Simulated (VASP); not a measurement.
The system is KI.

```
K I
1.0
     0.00000    3.52455    3.52455
     3.52455    0.00000    3.52455
     3.52455    3.52455    0.00000
K I
1 1
Direct
  0.00000 0.00000 0.00000
  0.50000 0.50000 0.50000
```

Base run:

- Program: VASP 6.6.1
- Functional: PBE
- Potentials or basis: VASP PAW PBE potentials, release 64 (K_sv, I)
- Cutoff: 520 eV
- k mesh: 8 × 8 × 8
- Occupations: fermi-dirac, width 0.01 eV
- Spin: no spin polarisation

Its results: band gap on the k mesh 3.98 eV; pressure 0.7 GPa.

The run is repeated on the same cell with these changes: functional from PBE to r2SCAN; further incar settings from ALGO = Normal; EDIFF = 1e-06; NBANDS = 15 to ALGO = Normal; EDIFF = 1e-08; NBANDS = 15. What comes out?

Band gap on the k mesh 4.63 eV; pressure 0.2 GPa.

Caveats: spin-orbit coupling is left out, which moves the levels of the heavy elements; the PAW data sets were made with another functional, which shifts forces and pressure a little (at least some runs).

A k mesh can miss the band edges.

Time and hardware: of two timed runs behind this (inputs of 2 atoms), the shorter took 38 s of wall time and the longer 2.6 min, on one MPI rank of Intel Xeon Platinum 8488C (Sapphire Rapids). For example: PBE single point, 38 s. Launch command: `mpirun -np 1 vasp_std > vasp.out`. The hosts were shared, so the times are rough.
